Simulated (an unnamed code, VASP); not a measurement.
# Ga3Se: VASP beside the unnamed code

```
Ga Se
1.0
     4.49216    0.03322    0.01708
     0.03322    4.44733   -0.02159
     0.01708   -0.02159    4.38764
Ga Se
3 1
Cartesian
  -0.0525 2.2284 2.1740
  2.2862 0.0134 2.2261
  2.2711 2.2841 -0.0292
  0.0742 0.0473 0.0396
```

Change from the starting cell: all atoms moved at random (sigma 0.04 Å), cell strained at random (1 %).

Alike in both runs: task single point; functional PBEsol; k mesh 6 × 6 × 6; occupations gaussian, width 0.1 eV; no spin polarisation.

|  | VASP | unnamed code |
| --- | --- | --- |
| version | VASP 6.6.1 | unnamed code |
| potentials or method | VASP PAW PBE potentials, release 64 (Ga_d, Se), cutoff 520 eV | scalar-relativistic, plane waves, PAW |
| valence electrons in the cell | 45 | 55 |

|  | VASP | unnamed code | unnamed code less VASP |
| --- | --- | --- | --- |
| gap on the k mesh at the Fermi level (eV) | none | none | - |
| pressure (GPa) | -3.7 | -3.8 | -0.06 |
| traceless stress, the component that is largest in VASP (GPa) | -0.13 | -0.12 | +0.002 |
| rms of the force components (eV/Å) | 0.044 | 0.045 | +0.0004 |

VASP's potentials were made for PBE, not for PBEsol. Atom by atom the forces differ by 0.001 eV/Å (rms over components). A gap of «none» marks a metal or a gap that the smearing closes. VASP's potentials hold 45 valence electrons a cell and the unnamed code's 55, so a difference there can come from the potentials and not from the codes.

Cost of the runs:

- unnamed code: 24 s of wall time on 1 thread of an Arm Neoverse V2, started by `dft run input.yaml --threads 1 --pin off --max-ram 2560MiB --backend cpu --events-out ev --progress --plain --runs-dir out`.

Each run was timed once on a shared host, so it is rough. A time includes anything else that the run computed. The unnamed code was a development build. These times show the scale of the cost.
